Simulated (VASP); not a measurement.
# WC in VASP: relaxation of the atoms with PBEsol

Aim: the relaxation of the atoms of WC with PBEsol.

All numbers are computed with VASP 6.6.1; they aren't measurements. Logs are shortened: lines on timing, memory, paths and dates and some standing lists are left out, and cuts for length are marked.

### Step 1. The cell of the first run

The cell holds a slab with vacuum, 16 atoms: a = 5.801 Å, b = 5.801 Å, c = 15.252 Å, α = 90.00°, β = 90.00°, γ = 120.00°.

### Step 2. Relaxation of the atoms, PBEsol

The input, INCAR:

```
PREC     = Accurate       # precision mode
ENCUT    = 520            # plane-wave cutoff, eV
EDIFF    = 1E-6           # SCF threshold, eV
ISMEAR   = -1             # smearing method
SIGMA    = 0.1            # smearing width, eV
LREAL    = Auto         
LASPH    = T              # aspherical terms in the spheres
NELM     = 100            # most SCF steps
ALGO     = Normal         # electronic algorithm
ISIF     = 2              # what is computed and relaxed
LWAVE    = F              # write WAVECAR
LCHARG   = F              # write CHGCAR
GGA      = PS             # functional
IBRION   = 2              # ionic algorithm
NSW      = 45             # ionic steps
EDIFFG   = -0.08          # ionic threshold
```

The input, KPOINTS:

```
Automatic mesh
0
Gamma
  3 3 1
```

The input, POSCAR:

```
WC
1.0
    5.8014000000      0.0000000000      0.0000000000
   -2.9007000000      5.0241600000      0.0000000000
    0.0000000000      0.0000000000     15.2518850000
W C
8 8
Selective dynamics
Direct
    0.0000000000      0.0000000000      0.0655657000  F F F
    0.0000000000      0.0000000000      0.2514174000  T T T
    0.0000000000      0.5000000000      0.0655657000  F F F
    0.0000000000      0.5000000000      0.2514174000  T T T
    0.5000000000      0.0000000000      0.0655657000  F F F
    0.5000000000      0.0000000000      0.2514174000  T T T
    0.5000000000      0.5000000000      0.0655657000  F F F
    0.5000000000      0.5000000000      0.2514174000  T T T
    0.3333333000      0.1666667000      0.1584916000  T T T
    0.3333333000      0.1666667000      0.3443433000  T T T
    0.3333333000      0.6666667000      0.1584916000  T T T
    0.3333333000      0.6666667000      0.3443433000  T T T
    0.8333333000      0.1666667000      0.1584916000  T T T
    0.8333333000      0.1666667000      0.3443433000  T T T
    0.8333333000      0.6666667000      0.1584916000  T T T
    0.8333333000      0.6666667000      0.3443433000  T T T
```

Potentials or basis: VASP PAW PBE potentials, release 64 (W_sv, C).

The run is started by

```bash
> cat potpaw_PBE.64/W_sv/POTCAR potpaw_PBE.64/C/POTCAR > POTCAR
> mpirun -np 1 vasp_std > vasp.out
```

OUTCAR:

```text
PREC = Accurate
   ENCUT = 520
   EDIFF = 1E-6
   ISMEAR = -1
   LREAL = Auto
   LASPH = T
   NELM = 100
   ISIF = 2
   GGA = PS
   IBRION = 2
   NSW = 45
   EDIFFG = -0.08

 ion  position               nearest neighbor table
   1  0.000  0.000  0.066-   9 2.19  15 2.19  13 2.19   2 2.83   5 2.90   5 2.90   3 2.90   3 2.90
                             7 2.90   7 2.90
   2  0.000  0.000  0.251-   9 2.19  15 2.19  13 2.19  10 2.19  16 2.19  14 2.19   1 2.83   6 2.90
                             6 2.90   8 2.90   4 2.90   4 2.90   8 2.90
   3  0.000  0.500  0.066-  11 2.19  13 2.19  15 2.19   4 2.83   7 2.90   7 2.90   5 2.90   1 2.90
                             1 2.90   5 2.90
   4  0.000  0.500  0.251-  11 2.19  13 2.19  15 2.19  12 2.19  14 2.19  16 2.19   3 2.83   8 2.90
                             8 2.90   2 2.90   2 2.90   6 2.90   6 2.90
   5  0.500  0.000  0.066-  13 2.19  11 2.19   9 2.19   6 2.83   1 2.90   1 2.90   3 2.90   7 2.90
                             7 2.90   3 2.90
   6  0.500  0.000  0.251-  13 2.19  11 2.19   9 2.19  14 2.19  12 2.19  10 2.19   5 2.83   2 2.90
                             2 2.90   8 2.90   8 2.90   4 2.90   4 2.90
   7  0.500  0.500  0.066-  15 2.19   9 2.19  11 2.19   8 2.83   3 2.90   3 2.90   5 2.90   5 2.90
                             1 2.90   1 2.90
   8  0.500  0.500  0.251-  15 2.19   9 2.19  11 2.19  16 2.19  10 2.19  12 2.19   7 2.83   4 2.90
                             4 2.90   2 2.90   6 2.90   6 2.90   2 2.90
   9  0.333  0.167  0.158-   2 2.19   8 2.19   6 2.19   1 2.19   7 2.19   5 2.19
[... 14 lines left out ...]
 A1 = (   5.8014000000,   0.0000000000,   0.0000000000)
 A2 = (  -2.9007000000,   5.0241600000,   0.0000000000)
 A3 = (   0.0000000000,   0.0000000000,  15.2518850000)

Analysis of symmetry for initial positions (statically):
=====================================================================
 Subroutine PRICEL returns following result:

  LATTYP: Found a hexagonal cell.
 ALAT       =     2.9007000000
 C/A-ratio  =     5.2580015169
[... 12 lines left out ...]
 Subroutine GETGRP returns: Found  6 space group operations
 (whereof  6 operations were pure point group operations)
 out of a pool of 24 trial point group operations.

The static configuration has the point symmetry C_3v.

Analysis of symmetry for dynamics (positions and initial velocities):
=====================================================================
 Subroutine PRICEL returns following result:

  LATTYP: Found a hexagonal cell.
 ALAT       =     2.9007000000
 C/A-ratio  =     5.2580015169
[... 12 lines left out ...]
 Subroutine GETGRP returns: Found  6 space group operations
 (whereof  6 operations were pure point group operations)
 out of a pool of 24 trial point group operations.

The dynamic configuration has the point symmetry C_3v.

Analysis of constrained symmetry for selective dynamics:
=====================================================================
 Subroutine PRICEL returns following result:

  LATTYP: Found a hexagonal cell.
 ALAT       =     2.9007000000
 C/A-ratio  =     5.2580015169
[... 12 lines left out ...]
 Subroutine GETGRP returns: Found  6 space group operations
 (whereof  6 operations were pure point group operations)
 out of a pool of 24 trial point group operations.

The constrained configuration has the point symmetry C_3v.

 Subroutine INISYM returns: Found  6 space group operations
 (whereof  6 operations are pure point group operations),
 and found     4 'primitive' translations

----------------------------------------------------------------------------------------

                                     Primitive cell

  volume of cell :     111.1373

  direct lattice vectors                    reciprocal lattice vectors
     2.900700000  0.000000000  0.000000000     0.344744372  0.199038247  0.000000000
    -1.450350000  2.512080000  0.000000000     0.000000000  0.398076494  0.000000000
     0.000000000  0.000000000 15.251885000     0.000000000  0.000000000  0.065565666

  length of vectors
     2.900700000  2.900700096 15.251885000     0.398076508  0.398076494  0.065565666

  position of ions in fractional coordinates (direct lattice)
     0.000000000  0.000000000  0.065565700
     0.000000000  0.000000000  0.251417400
     0.666666600  0.333333400  0.158491600
     0.666666600  0.333333400  0.344343300

  ion indices of the primitive-cell ions
   primitive index   ion index
                 1           1
                 2           2
                 3          13
                 4          14

----------------------------------------------------------------------------------------

 KPOINTS: Automatic mesh

Automatic generation of k-mesh.
 Grid dimensions read from file:
 generate k-points for:    3    3    1

 Generating k-lattice:

  Cartesian coordinates                     Fractional coordinates (reciprocal lattice)
     0.057457395  0.033173041  0.000000000     0.333333333  0.000000000  0.000000000
     0.000000000  0.066346082  0.000000000     0.000000000  0.333333333  0.000000000
     0.000000000  0.000000000  0.065565666     0.000000000  0.000000000  1.000000000

  Length of vectors
     0.066346085  0.066346082  0.065565666

  Shift w.r.t. Gamma in fractional coordinates (k-lattice)
     0.000000000  0.000000000  0.000000000

 Subroutine IBZKPT returns following result:
 ===========================================

 Found      3 irreducible k-points:

 Following reciprocal coordinates:
            Coordinates               Weight
  0.000000  0.000000  0.000000      1.000000
  0.333333  0.000000  0.000000      6.000000
  0.333333  0.333333  0.000000      2.000000
   k-points           NKPTS =      3   k-points in BZ     NKDIM =      3   number of bands    NBANDS=     86
   number of dos      NEDOS =    301   number of ions     NIONS =     16
   total plane-waves  NPLWV = 276480
   dimension x,y,z NGX =    48 NGY =   48 NGZ =  120
   dimension x,y,z NGXF=    96 NGYF=   96 NGZF=  240
   ions per type =               8   8
   NGX,Y,Z   is equivalent  to a cutoff of  13.75, 13.75, 13.08 a.u.
   NGXF,Y,Z  is equivalent  to a cutoff of  27.51, 27.51, 26.16 a.u.
 SYSTEM =  unknown system
   PREC   = accura    normal or accurate (medium, high low for compatibility)
   ISTART =      0    job   : 0-new  1-cont  2-samecut
   ICHARG =      2    charge: 1-file 2-atom 10-const
   ISPIN  =      1    spin polarized calculation?
   LNONCOLLINEAR =      F non collinear calculations
   LSORBIT =      F    spin-orbit coupling
   LASPH  =      T    aspherical Exc in radial PAW
   ENCUT  =  520.0 eV  38.22 Ry    6.18 a.u.  10.79 10.79 28.36*2*pi/ulx,y,z
   NELM   =    100;   NELMIN=  2; NELMDL= -5     # of ELM steps
   EDIFF  = 0.1E-05   stopping-criterion for ELM
   LREAL  =      T    real-space projection
   EDIFFG = -.8E-01   stopping-criterion for IOM
   NSW    =     45    number of steps for IOM
   IBRION =      2    ionic relax: 0-MD 1-quasi-New 2-CG
   NFREE  =      1    steps in history (QN), initial steepest desc. (CG)
   ISIF   =      2    stress and relaxation
   ISYM   =      2    0-nonsym 1-usesym 2-fastsym
   POTIM  = 0.5000    time-step for ionic-motion
   TEBEG  =    0.0;   TEEND  =   0.0 temperature during run
   PSTRESS=    0.0 pullay stress
   NELECT =     144.0000    total number of electrons
   NUPDOWN=      -1.0000    fix difference up-down
   EMIN   =  10.00;   EMAX   =-10.00  energy-range for DOS
   EFERMI =   0.00;   METHOD = LEGACY
   ISMEAR =    -1;   SIGMA  =   0.10  broadening in eV -4-tet -1-fermi 0-gaus
   EFERMI_NEDOS =   21; number of points for ismear=-14 and -15
   IALGO  =     38    algorithm
   IMIX   =      4    mixing-type and parameters
     AMIX     =   0.40;   BMIX     =  1.00
     AMIX_MAG =   1.60;   BMIX_MAG =  1.00
  volume/ion in A,a.u.               =      27.78       187.50
  Fermi-wavevector in a.u.,A,eV,Ry     =   1.124318  2.124652 17.198994  1.264090
  Thomas-Fermi vector in A             =   2.260989
   LORBIT       =      0    0 simple, 1 ext, 2 COOP (PROOUT), +10 PAW based schemes
   GGA     = PS    functional components
   LHFCALC =     F    Hartree Fock is set to
   AEXX    =    0.0000 exact exchange contribution
   IVDW    =     0    specifies the selected vdW correction
   LEPSILON=     F    determine dielectric tensor
   LRPA    =     F    only Hartree local field effects (RPA)
 conjugate gradient relaxation of ions
 non-spin polarized calculation
  energy-cutoff  :      520.00
  volume of cell :      444.55
 maximum number of plane-waves:     11985
 NGX is ok and might be reduce to    48

--------------------------------------- Ionic step        1  -------------------------------------------

 number of electron     143.9999997 magnetization

 Free energy of the ion-electron system (eV)
  ---------------------------------------------------
  ext. energy  EPLUGINS =         0.00000000
  ---------------------------------------------------
  free energy    TOTEN  =      -168.77687304 eV

  energy without entropy =     -168.51834736  energy(sigma->0) =     -168.64761020

------------------------ aborting loop because EDIFF is reached ----------------------------------------

  FORCE on cell =-STRESS in cart. coord.  units (eV):
  Direction    XX          YY          ZZ          XY          YZ          ZX
  --------------------------------------------------------------------------------------
  -------------------------------------------------------------------------------------
  Total      -13.1273994    -13.1274006    -31.5183425     -0.0000000      0.0000000     -0.0000000
  in kB      -47.3118019    -47.3118061   -113.5936772     -0.0000000      0.0000000     -0.0000000
  external PRESSURE =     -69.4057617 kB  Pullay stress =       0.0000000 kB
[... 387 lines left out ...]
--------------------------------------- Ionic step        9  -------------------------------------------

 number of electron     143.9999997 magnetization

 Free energy of the ion-electron system (eV)
  ---------------------------------------------------
  ext. energy  EPLUGINS =         0.00000000
  ---------------------------------------------------
  free energy    TOTEN  =      -172.70156924 eV

  energy without entropy =     -172.56359103  energy(sigma->0) =     -172.63258014

 E-fermi :   0.8253     XC(G=0):  -6.4308

 val. band max:        0.4344622027   @ k =   0.3333   0.3333   0.0000
 cond. band min:       0.8698672304   @ k =   0.0000   0.0000   0.0000
 fundamental gap:      0.4354050278
 Fermi energy:         0.8253334440

 k-point     1 :       0.0000    0.0000    0.0000
  band No.  band energies     occupation
      1     -73.2711      2.00000
      2     -73.2181      2.00000
      3     -73.2080      2.00000
      4     -73.2080      2.00000
      5     -73.2080      2.00000
      6     -73.1602      2.00000
[... 250 lines left out ...]
     83       2.9407      0.00000
     84       3.2106      0.00000
 [bands above 84 left out]

------------------------ aborting loop because EDIFF is reached ----------------------------------------

  FORCE on cell =-STRESS in cart. coord.  units (eV):
  Direction    XX          YY          ZZ          XY          YZ          ZX
  --------------------------------------------------------------------------------------
  -------------------------------------------------------------------------------------
  Total        2.5943975      2.5943978      0.2588982      0.0000000     -0.0000000     -0.0000000
  in kB        9.3503380      9.3503389      0.9330820      0.0000000     -0.0000000     -0.0000000
  external PRESSURE =       6.5445863 kB  Pullay stress =       0.0000000 kB
[... 31 lines left out ...]
  FREE ENERGIE OF THE ION-ELECTRON SYSTEM (eV)
  ---------------------------------------------------
  free  energy   TOTEN  =      -172.7015692395 eV

  energy  without entropy=     -172.5635910338  energy(sigma->0) =     -172.63258014

 reached required accuracy - stopping structural energy minimisation
```

Wall time 30 min (1 thread of Oxide Virtual Turin-like, shared host); peak memory 0.65 GiB.

Results:

```
Free energy               : -172.7016 eV
Energy gained by relaxing : 245.3 meV/atom
Ionic steps               : 9
Band gap on the k mesh    : zero (bands 72 and 73 overlap by 0.68 eV)
```

The path:
| step | energy change (eV) | largest force on free atoms (eV/Å) | pressure (GPa) |
| --- | --- | --- | --- |
| 1 | 0.0000 | 5.3433 | -6.94 |
| 2 | -1.3110 | 6.0144 | 1.75 |
| 3 | -3.3862 | 0.8667 | -3.86 |
| 4 | -3.3867 | 0.7985 | -3.98 |
| 5 | -3.5841 | 0.6810 | -3.05 |
| 6 | -3.9046 | 0.4631 | 0.04 |
| 7 | -3.9157 | 0.3853 | 0.82 |
| 8 | -3.8479 | 1.1566 | 0.30 |
| 9 | -3.9247 | 0.0446 | 0.65 |

Final structure:
```
CELL_PARAMETERS angstrom
5.80140 0.00000 0.00000
-2.90070 5.02416 0.00000
0.00000 0.00000 15.25188
ATOMIC_POSITIONS crystal
W 0.00000 0.00000 0.06557
W 0.00000 0.00000 0.25167
W 0.00000 0.50000 0.06557
W 0.00000 0.50000 0.25167
W 0.50000 0.00000 0.06557
W 0.50000 0.00000 0.25167
W 0.50000 0.50000 0.06557
W 0.50000 0.50000 0.25167
C 0.33333 0.16667 0.15122
C 0.33333 0.16667 0.32401
C 0.33333 0.66667 0.15122
C 0.33333 0.66667 0.32401
C 0.83333 0.16667 0.15122
C 0.83333 0.16667 0.32401
C 0.83333 0.66667 0.15122
C 0.83333 0.66667 0.32401
```

Levels at points of the mesh, in eV from the Fermi level:
```
           k point  band 68  band 69  band 70  band 71  band 72  band 73  band 74  band 75  band 76  band 77
(0.00, 0.00, 0.00)    -1.03     0.04     0.04     0.29     0.29     0.29     1.12     1.19     1.19     1.19
```

Caveat: the k points lie up to 0.42 Å⁻¹ apart, too coarse for converged energies and pressures of a metal; there is no dipole correction, which matters where the two faces differ; the PAW data sets were made with another functional, which shifts forces and pressure a little; spin-orbit coupling is left out, which moves the levels of the heavy elements.

The gap in the log of VASP goes by the Fermi energy; the results here count the filled bands.